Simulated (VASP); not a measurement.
Input of a VASP 6.6.1 run:

File INCAR:

```
SYSTEM = F
  ALGO = Normal
  EDIFF = 1E-6
  ENCUT = 520
  GGA = CA
  ISIF = 2
  ISMEAR = -1
  LASPH = .TRUE.
  LCHARG = .FALSE.
  LREAL = .FALSE.
  LWAVE = .FALSE.
  NBANDS = 14
  NELM = 60
  PREC = Accurate
  SIGMA = 0.1
```

Contents of KPOINTS:

```
k-points
0
G
  14 14 14
  0 0 0
```

The input POSCAR:

```
F
1.0
    0.0000000000      2.3319331610      2.3319331610
    2.3319331610      0.0000000000      2.3319331610
    2.3319331610      2.3319331610      0.0000000000
F
2
Direct
   -0.1250000000     -0.1250000000     -0.1250000000
    0.1250000000      0.1250000000      0.1250000000
```

Potentials or basis: VASP PAW LDA potentials, release 64 (F).

Launch:

```bash
$ cat potpaw_LDA.64/F/POTCAR > POTCAR
$ mpirun -np 1 vasp_std > vasp.out
```

Task: Predict the pressure.

Result: -0.5 GPa.

Task: Estimate the band gap on the k mesh.

Result: Zero (bands 7 and 8 overlap by 1.24 eV).

Time and hardware: the LDA single point behind this (2 atoms in its input) took 16 s of wall time on one MPI rank of AMD EPYC 9R45 (Zen 5). The host was shared with other jobs.
